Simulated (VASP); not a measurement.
# GaP (R3m) in VASP: single point with HSE06

Aim: the single point of GaP with HSE06.

Program: VASP 6.6.1. These are calculated values, not measurements. Logs are shortened: lines on timing, memory, paths and dates and some standing lists are left out, and cuts for length are marked.

**1. The cell of the first run**

It takes space group R3m (No. 160, trigonal). Conventional cell: a = 3.854 Å, b = 3.854 Å, c = 9.630 Å, α = 90.00°, β = 90.00°, γ = 120.00°. Ga (site symmetry 3m) has 4 P at 2.37 to 2.39 Å within 3.1 Å. P (site symmetry 3m) has 4 Ga at 2.37 to 2.39 Å within 3.1 Å.

**2. Single point, HSE06 (strain along [111] +2.0%)**

Input file POSCAR:

```
GaP
1.0
    0.0363386573      2.7617379519      2.7617379519
    2.7617379519      0.0363386573      2.7617379519
    2.7617379519      2.7617379519      0.0363386573
Ga P
1 1
Direct
    0.0007838506      0.0007838506      0.0007838506
    0.2492161494      0.2492161494      0.2492161494
```

Input file INCAR.step1:

```
SYSTEM = GaP
PREC = Accurate
ENCUT = 520
EDIFF = 1E-5
ISMEAR = 0
SIGMA = 0.01
LREAL = .FALSE.
LASPH = .TRUE.
NELM = 100
ALGO = Normal
ISIF = 2
LWAVE = .TRUE.
LCHARG = .FALSE.
GGA = PE
NBANDS = 16
```

Input file INCAR.step2:

```
SYSTEM = GaP
PREC = Accurate
ENCUT = 520
EDIFF = 1E-6
ISMEAR = 0
SIGMA = 0.01
LREAL = .FALSE.
LASPH = .TRUE.
NELM = 100
ALGO = Normal
ISIF = 2
LWAVE = .FALSE.
LCHARG = .FALSE.
GGA = PE
LHFCALC = .TRUE.
HFSCREEN = 0.2079
PRECFOCK = Normal
ISTART = 1
NBANDS = 16
```

Input file KPOINTS:

```
regular mesh
0
G
  6 6 6
  0 0 0
```

Potentials or basis: VASP PAW PBE potentials, release 64 (Ga_d, P).

Started as:

```sh
$ cat potpaw_PBE.64/Ga_d/POTCAR potpaw_PBE.64/P/POTCAR > POTCAR
$ cp INCAR.step1 INCAR
$ mpirun -np 1 vasp_std > vasp.out
$ cp INCAR.step2 INCAR
$ mpirun -np 1 vasp_std > vasp.out
```

OUTCAR:

```text
SYSTEM = GaP
   PREC = Accurate
   ENCUT = 520
   EDIFF = 1E-6
   ISMEAR = 0
   LREAL = .FALSE.
   LASPH = .TRUE.
   NELM = 100
   ISIF = 2
   GGA = PE
   LHFCALC = .TRUE.
   HFSCREEN = 0.2079
   PRECFOCK = Normal
   ISTART = 1

 ion  position               nearest neighbor table
   1  0.001  0.001  0.001-   2 2.37   2 2.37   2 2.37   2 2.39
   2  0.249  0.249  0.249-   1 2.37   1 2.37   1 2.37   1 2.39

  LATTYP: Found a trigonal (rhomboedric) cell.
 ALAT       =     3.9058563117
 COS(alpha) =     0.5131134770

  Lattice vectors:

 A1 = (   0.0363386573,   2.7617379519,   2.7617379519)
 A2 = (   2.7617379519,   0.0363386573,   2.7617379519)
 A3 = (   2.7617379519,   2.7617379519,   0.0363386573)

Analysis of symmetry for initial positions (statically):
=====================================================================
 Subroutine PRICEL returns:
 Original cell was already a primitive cell.

 Routine SETGRP: Setting up the symmetry group for a
 trigonal (rhombohedral) supercell.

 Subroutine GETGRP returns: Found  6 space group operations
 (whereof  6 operations were pure point group operations)
 out of a pool of 12 trial point group operations.

The static configuration has the point symmetry C_3v.

Analysis of symmetry for dynamics (positions and initial velocities):
=====================================================================
 Subroutine PRICEL returns:
 Original cell was already a primitive cell.

 Routine SETGRP: Setting up the symmetry group for a
 trigonal (rhombohedral) supercell.

 Subroutine GETGRP returns: Found  6 space group operations
 (whereof  6 operations were pure point group operations)
 out of a pool of 12 trial point group operations.

The dynamic configuration has the point symmetry C_3v.

 Subroutine INISYM returns: Found  6 space group operations
 (whereof  6 operations are pure point group operations),
 and found     1 'primitive' translations

----------------------------------------------------------------------------------------

                                     Primitive cell

  volume of cell :      41.2972

  direct lattice vectors                    reciprocal lattice vectors
     0.036338657  2.761737952  2.761737952    -0.184658437  0.182260275  0.182260275
     2.761737952  0.036338657  2.761737952     0.182260275 -0.184658437  0.182260275
     2.761737952  2.761737952  0.036338657     0.182260275  0.182260275 -0.184658437

  length of vectors
     3.905856312  3.905856312  3.905856312     0.317074683  0.317074683  0.317074683

  position of ions in fractional coordinates (direct lattice)
     0.000783851  0.000783851  0.000783851
     0.249216149  0.249216149  0.249216149

  ion indices of the primitive-cell ions
   primitive index   ion index
                 1           1
                 2           2

----------------------------------------------------------------------------------------

 KPOINTS: regular mesh

Automatic generation of k-mesh.
 Grid dimensions read from file:
 generate k-points for:    6    6    6

 Generating k-lattice:

  Cartesian coordinates                     Fractional coordinates (reciprocal lattice)
    -0.030776406  0.030376713  0.030376713     0.166666667  0.000000000  0.000000000
     0.030376713 -0.030776406  0.030376713     0.000000000  0.166666667  0.000000000
     0.030376713  0.030376713 -0.030776406     0.000000000  0.000000000  0.166666667

  Length of vectors
     0.052845780  0.052845780  0.052845780

  Shift w.r.t. Gamma in fractional coordinates (k-lattice)
     0.000000000  0.000000000  0.000000000

 Subroutine IBZKPT returns following result:
 ===========================================

 Found     32 irreducible k-points:

 Following reciprocal coordinates:
            Coordinates               Weight
  0.000000  0.000000  0.000000      1.000000
  0.166667  0.000000 -0.000000      6.000000
  0.333333  0.000000 -0.000000      6.000000
  0.500000 -0.000000 -0.000000      3.000000
  0.166667  0.166667  0.000000      6.000000
  0.333333  0.166667 -0.000000     12.000000
[... 16 lines left out ...]
  0.500000  0.500000  0.166667      6.000000
 -0.333333  0.500000  0.166667     12.000000
 [... further k-points ...]
   k-points           NKPTS =     32   k-points in BZ     NKDIM =    216   number of bands    NBANDS=     16
   number of dos      NEDOS =    301   number of ions     NIONS =      2
   total plane-waves  NPLWV =  27000
   dimension x,y,z NGX =    30 NGY =   30 NGZ =   30
   dimension x,y,z NGXF=    60 NGYF=   60 NGZF=   60
   ions per type =               1   1
   NGX,Y,Z   is equivalent  to a cutoff of  12.77, 12.77, 12.77 a.u.
   NGXF,Y,Z  is equivalent  to a cutoff of  25.54, 25.54, 25.54 a.u.
 SYSTEM =  GaP
   PREC   = accura    normal or accurate (medium, high low for compatibility)
   ISTART =      1    job   : 0-new  1-cont  2-samecut
   ICHARG =      0    charge: 1-file 2-atom 10-const
   ISPIN  =      1    spin polarized calculation?
   LNONCOLLINEAR =      F non collinear calculations
   LSORBIT =      F    spin-orbit coupling
   LASPH  =      T    aspherical Exc in radial PAW
   ENCUT  =  520.0 eV  38.22 Ry    6.18 a.u.   7.26  7.26  7.26*2*pi/ulx,y,z
   NELM   =    100;   NELMIN=  2; NELMDL=  0     # of ELM steps
   EDIFF  = 0.1E-05   stopping-criterion for ELM
   LREAL  =      F    real-space projection
   EDIFFG = 0.1E-04   stopping-criterion for IOM
   NSW    =      0    number of steps for IOM
   IBRION =     -1    ionic relax: 0-MD 1-quasi-New 2-CG
   NFREE  =      0    steps in history (QN), initial steepest desc. (CG)
   ISIF   =      2    stress and relaxation
   ISYM   =      3    0-nonsym 1-usesym 2-fastsym
   POTIM  = 0.5000    time-step for ionic-motion
   TEBEG  =    0.0;   TEEND  =   0.0 temperature during run
   PSTRESS=    0.0 pullay stress
   NELECT =      18.0000    total number of electrons
   NUPDOWN=      -1.0000    fix difference up-down
   EMIN   =  10.00;   EMAX   =-10.00  energy-range for DOS
   EFERMI =   0.00;   METHOD = LEGACY
   ISMEAR =     0;   SIGMA  =   0.01  broadening in eV -4-tet -1-fermi 0-gaus
   EFERMI_NEDOS =   21; number of points for ismear=-14 and -15
   IALGO  =     38    algorithm
   IMIX   =      1    mixing-type and parameters
     AMIX     =   0.40;   BMIX     =  1.00
     AMIX_MAG =   1.60;   BMIX_MAG =  1.00
  volume/ion in A,a.u.               =      20.65       139.34
  Fermi-wavevector in a.u.,A,eV,Ry     =   1.241249  2.345620 20.962473  1.540698
  Thomas-Fermi vector in A             =   2.375655
   LORBIT       =      0    0 simple, 1 ext, 2 COOP (PROOUT), +10 PAW based schemes
   GGA     = PE    functional components
   LHFCALC =     T    Hartree Fock is set to
   PRECFOCK=normal    Normal, Fast or Accurate (Low or Medium for compatibility)
   ENCUT4O =  -1.0   cutoff for four orbital integrals eV
   NKREDX  =     1    reduce k-point grid by
   NKREDY  =     1    reduce k-point grid by
   NKREDZ  =     1    reduce k-point grid by
   AEXX    =    0.2500 exact exchange contribution
   HFSCREEN=    0.2079 screening length (either q_TF or 0.3 A-1)
   HFSCREENC=   0.2079 screening length for correlation (either q_TF or 0.3 A-1)
   ENCUTFOCK=  -1.0 apply spherical cutoff to Coloumb kernel
   IVDW    =     0    specifies the selected vdW correction
   LEPSILON=     F    determine dielectric tensor
   LRPA    =     F    only Hartree local field effects (RPA)
 non-spin polarized calculation
 Gauss-broadening in eV      SIGMA  =   0.01
  energy-cutoff  :      520.00
  volume of cell :       41.30
 maximum number of plane-waves:      1126
 NGX is ok and might be reduce to    30
  NGX = 24; NGY = 24; NGZ = 24

 number of electron      17.9999996 magnetization

 Free energy of the ion-electron system (eV)
  ---------------------------------------------------
  ext. energy  EPLUGINS =         0.00000000
  ---------------------------------------------------
  free energy    TOTEN  =       -10.77358739 eV

  energy without entropy =      -10.77358739  energy(sigma->0) =      -10.77358739

 E-fermi :   4.1963     XC(G=0):  -8.0860

 val. band max:        4.0664196754   @ k =   0.0000   0.0000   0.0000
 cond. band min:       6.3091482424   @ k =   0.5000   0.5000   0.0000
 fundamental gap:      2.2427285670
 Fermi energy:         4.1963214447

 k-point     1 :       0.0000    0.0000    0.0000
  band No.  band energies     occupation
      1     -13.0162      2.00000
      2     -13.0162      2.00000
      3     -13.0144      2.00000
      4     -12.9202      2.00000
      5     -12.9202      2.00000
      6      -9.6060      2.00000
[... 8 lines left out ...]
     15      14.8859      0.00000
     16      14.8859      0.00000

 k-point     2 :       0.1667    0.0000   -0.0000
  band No.  band energies     occupation
      1     -13.0301      2.00000
      2     -13.0093      2.00000
      3     -13.0076      2.00000
      4     -12.9205      2.00000
      5     -12.9200      2.00000
      6      -9.2293      2.00000
[... 8 lines left out ...]
     15      14.0375      0.00000
     16      15.0820      0.00000

 k-point     3 :       0.3333    0.0000   -0.0000
  band No.  band energies     occupation
      1     -13.0571      2.00000
      2     -12.9978      2.00000
      3     -12.9962      2.00000
      4     -12.9186      2.00000
      5     -12.9168      2.00000
      6      -8.2208      2.00000
[... 8 lines left out ...]
     15      14.7318      0.00000
     16      14.8718      0.00000

 k-point     4 :       0.5000   -0.0000   -0.0000
  band No.  band energies     occupation
      1     -13.0702      2.00000
      2     -12.9936      2.00000
      3     -12.9920      2.00000
      4     -12.9161      2.00000
      5     -12.9137      2.00000
      6      -7.4139      2.00000
[... 8 lines left out ...]
     15      16.7581      0.00000
     16      17.1399      0.00000
[... 324 lines left out ...]
 k-point    22 :      -0.1667    0.3333    0.1667
  band No.  band energies     occupation
      1     -13.0765      2.00000
      2     -12.9855      2.00000
      3     -12.9758      2.00000
      4     -12.9320      2.00000
      5     -12.9112      2.00000
      6      -7.3913      2.00000
[... 8 lines left out ...]
     15      17.1483      0.00000
     16      18.7133      0.00000

 k-point    23 :       0.5000    0.5000    0.1667
  band No.  band energies     occupation
      1     -13.0896      2.00000
      2     -12.9702      2.00000
      3     -12.9690      2.00000
      4     -12.9407      2.00000
      5     -12.9071      2.00000
      6      -6.8795      2.00000
[... 8 lines left out ...]
     15      17.0595      0.00000
     16      18.4345      0.00000

 k-point    24 :      -0.3333    0.5000    0.1667
  band No.  band energies     occupation
      1     -13.0894      2.00000
      2     -12.9767      2.00000
      3     -12.9624      2.00000
      4     -12.9382      2.00000
      5     -12.9094      2.00000
      6      -6.4335      2.00000
[... 8 lines left out ...]
     15      17.1862      0.00000
     16      18.9144      0.00000

 [... further k-points ...]

------------------------ aborting loop because EDIFF is reached ----------------------------------------

  FORCE on cell =-STRESS in cart. coord.  units (eV):
  Direction    XX          YY          ZZ          XY          YZ          ZX
  --------------------------------------------------------------------------------------
  -------------------------------------------------------------------------------------
  Total       -0.2950813     -0.2950813     -0.2950813     -0.2443564     -0.2443564     -0.2443564
  in kB      -11.4480554    -11.4480554    -11.4480554     -9.4801178     -9.4801178     -9.4801178
  external PRESSURE =     -11.4480554 kB  Pullay stress =       0.0000000 kB

 VOLUME and BASIS-vectors are now :
 -----------------------------------------------------------------------------
  energy-cutoff  :      520.00
  volume of cell :       41.30
      direct lattice vectors                 reciprocal lattice vectors
     0.036338657  2.761737952  2.761737952    -0.184658437  0.182260275  0.182260275
     2.761737952  0.036338657  2.761737952     0.182260275 -0.184658437  0.182260275
     2.761737952  2.761737952  0.036338657     0.182260275  0.182260275 -0.184658437

 POSITION                                       TOTAL-FORCE (eV/Angst)
 -----------------------------------------------------------------------------------
      0.00436      0.00436      0.00436         0.000941      0.000941      0.000941
      1.38560      1.38560      1.38560        -0.000941     -0.000941     -0.000941
 -----------------------------------------------------------------------------------
    total drift:                               -0.000003     -0.000002      0.000024

  FREE ENERGIE OF THE ION-ELECTRON SYSTEM (eV)
  ---------------------------------------------------
  free  energy   TOTEN  =       -10.7735873945 eV

  energy  without entropy=      -10.7735873945  energy(sigma->0) =      -10.77358739
```

Run time: 40 min. Hardware: 1 thread of Intel Xeon 6975P-C (Granite Rapids), shared host; peak memory 0.31 GiB.

What came out:

```yaml
Free_energy: -10.7736 eV
Pressure: -1.1 GPa
Band_gap_on_the_k_mesh: 2.24 eV (least direct gap 2.54 eV)
```

Caveat: the cell differs from its parent crystal (strain along [111] +2.0%); the PAW data sets were made with another functional, which shifts forces and pressure a little.
